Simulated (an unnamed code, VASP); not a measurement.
## MnSi31: VASP beside the unnamed code

```
Mn Si
1.0
    -5.43383    5.43383    5.43383
     5.43383   -5.43383    5.43383
     5.43383    5.43383   -5.43383
Mn Si
1 31
Cartesian
  1.3585 -1.3585 4.0754
  6.7913 1.3572 1.3597
  1.3585 4.0754 -1.3585
  -1.3597 1.3597 4.0744
  1.3575 1.3597 1.3572
  4.0741 4.0744 1.3597
  4.0767 1.3597 4.0763
  -4.0754 4.0754 4.0754
  -1.3572 4.0763 1.3597
  1.3594 6.7910 1.3572
  1.3585 4.0754 4.0754
  4.0767 -4.0767 4.0744
  1.3594 1.3597 6.7936
  4.0741 4.0763 -4.0767
  4.0741 1.3572 -1.3575
  4.0767 -1.3594 1.3572
  5.4309 2.7140 -2.7198
  5.4363 0.0016 -0.0024
  5.4322 -2.7145 2.7194
  2.7185 5.4314 -2.7145
  0.0024 -0.0024 0.0016
  2.7185 2.7194 -0.0024
  2.7198 0.0029 2.7140
  5.4363 2.7194 2.7153
  2.7198 -2.7198 5.4367
  -0.0016 5.4314 -0.0024
  0.0024 2.7153 2.7194
  2.7145 5.4354 2.7194
  -0.0029 0.0029 5.4367
  2.7145 2.7153 5.4314
  -2.7194 5.4314 2.7153
  -2.7194 2.7194 5.4354
```

Alike in both runs: functional PBEsol; k mesh 3 × 3 × 3; occupations gaussian, width 0.02 eV; collinear spin.

The unnamed code relaxed the structure, and its values are those at the end. VASP's run is a single point on that final structure, the one shown.

|  | VASP | unnamed code |
| --- | --- | --- |
| version | VASP 6.6.1 | unnamed code |
| potentials or method | VASP PAW PBE potentials, release 64 (Mn_pv, Si) | scalar-relativistic, plane waves, PAW |
| plane-wave cutoff (eV) | 520 | 420 |
| valence electrons in the cell | 137 | 139 |

|  | VASP | unnamed code | unnamed code less VASP |
| --- | --- | --- | --- |
| gap on the k mesh at the Fermi level (eV) | none | none | - |
| rms of the force components (eV/Å) | 0.009 | 0.010 | +0.0004 |
| net moment per atom (μB) | 0.09 | 0.09 | +0.001 |
| size of the moment on the site where the two differ most (μB) | 2.88 | 2.74 | -0.136 |

VASP's potentials were made for PBE, not for PBEsol. Site moments also hang on the region over which each program counts them. A gap of «none» marks a metal or a gap that the smearing closes. With one functional, cell and mesh, what is left measures potentials, basis and numerics. VASP's potentials hold 137 valence electrons a cell and the unnamed code's 139, so a difference there can come from the potentials and not from the codes.

Time and hardware:

|  | VASP | unnamed code |
| --- | --- | --- |
| wall time | not given | 50 s |
| run on | 1 core | 4 threads |
| processor | Intel Xeon 6975P-C (Granite Rapids) | Arm Neoverse V2 |
| launch command | `mpirun -np 1 vasp_std > vasp.out` | `dft run input.yaml --threads 4 --pin off --max-ram 10240MiB --backend cpu --events-out ev --progress --plain --runs-dir out` |

Each time is that of a single run on a host shared with other jobs, which can slow it. The unnamed code's time covers its whole relaxation, of 2 steps. The unnamed code was a development build.
